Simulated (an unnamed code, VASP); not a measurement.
Two plane-wave programs on TiO2

The input POSCAR:

```
TiO2
1.0
    4.6130229853      0.0000000000      0.0000000000
    0.0000000000      4.6130229853      0.0000000000
    0.0000000000      0.0000000000      2.9587729017
Ti O
2 4
Direct
    0.5000000000      0.5000000000      0.0000000000
    0.0000000000      0.0000000000      0.5000000000
    0.6950575169      0.6950575169      0.5000000000
    0.8049424831      0.1950575169      0.0000000000
    0.1950575169      0.8049424831      0.0000000000
    0.3049424831      0.3049424831      0.5000000000
```

Contents of INCAR.step1:

```
SYSTEM = TiO2
ALGO = Normal ; EDIFF = 1E-4
ENCUT = 520 ; GGA = PE
ISMEAR = 0 ; LASPH = .TRUE.
LCHARG = .FALSE. ; LREAL = .FALSE.
LWAVE = .TRUE. ; NBANDS = 33
NELM = 100 ; PREC = Accurate
SIGMA = 0.02
```

Contents of INCAR.step2:

```
SYSTEM = TiO2
ALGO = Normal ; EDIFF = 1E-6
ENCUT = 520 ; ISIF = 2
ISMEAR = 0 ; ISTART = 1
LASPH = .TRUE. ; LCHARG = .FALSE.
LMIXTAU = .TRUE. ; LREAL = .FALSE.
LWAVE = .FALSE. ; METAGGA = R2SCAN
NBANDS = 33 ; NELM = 100
PREC = Accurate ; SIGMA = 0.02
```

File KPOINTS:

```
k-points
0
G
  6 6 10
  0 0 0
```

Input for the unnamed code:

```yaml
crystal:
  lattice:
    - [4.6130229853, 0.0, 0.0]
    - [0.0, 4.6130229853, 0.0]
    - [0.0, 0.0, 2.9587729017]
  atoms:
    - { symbol: Ti, position: [0.5, 0.5, 0.0] }
    - { symbol: Ti, position: [0.0, 0.0, 0.5] }
    - { symbol: O, position: [0.6950575169, 0.6950575169, 0.5] }
    - { symbol: O, position: [0.8049424831, 0.1950575169, 0.0] }
    - { symbol: O, position: [0.1950575169, 0.8049424831, 0.0] }
    - { symbol: O, position: [0.3049424831, 0.3049424831, 0.5] }
basis:
  ecutwfc: 500
kpoints:
  mp_grid: { grid: [6, 6, 10] }
  band_path: { path: [VBM, CBM], npoints: 2 }
hamiltonian:
  xc: r2scan
scf:
  occupations: { method: gaussian, width: 0.02 }
output:
  forces: true
  stress: true
  eigenvalues: true
checkpoint:
  read: start.run
  write: ck
  compress: false
  write_wavefunctions: false
  write_every: 100000
```

Alike in both runs: task single point; functional r2SCAN; k mesh 6 × 6 × 10; occupations gaussian, width 0.02 eV; no spin polarisation.

```csv
,VASP,unnamed code
version,VASP 6.6.1,unnamed code
potentials or method,"VASP PAW PBE potentials, release 64 (Ti_sv, O)","scalar-relativistic, plane waves, PAW"
plane-wave cutoff (eV),520,500
valence electrons in the cell,48,48
```

|  | VASP | unnamed code | unnamed code less VASP |
| --- | --- | --- | --- |
| gap on the k mesh at the Fermi level (eV) | 2.22 | 2.21 | -0.009 |
| least direct gap on the mesh (eV) | 2.22 | 2.21 | -0.009 |
| pressure (GPa) | -0.7 | -2.0 | -1.24 |
| traceless stress, the component that is largest in VASP (GPa) | 0.43 | -0.04 | -0.470 |
| rms of the force components (eV/Å) | 0.017 | 0.000 | -0.0165 |

VASP's potentials were made for PBE, not for r2SCAN. Atom by atom the forces differ by 0.017 eV/Å (rms over components).

How long it took:

|  | unnamed code | VASP |
| --- | --- | --- |
| wall time | 31 s | not given |
| run on | 1 thread | 1 core |
| processor | Arm Neoverse V1 | Intel Xeon Platinum 8488C (Sapphire Rapids) |
| launch command | `dft run input.yaml --threads 1 --pin off --max-ram 2560MiB --backend cpu --events-out ev --progress --plain --runs-dir out` | `mpirun -np 1 vasp_std > vasp.out` |

Each run was timed once on a host shared with other jobs, which can slow it. A run may also have computed things that aren't shown. The unnamed code was a development build. These times show the scale of the cost.
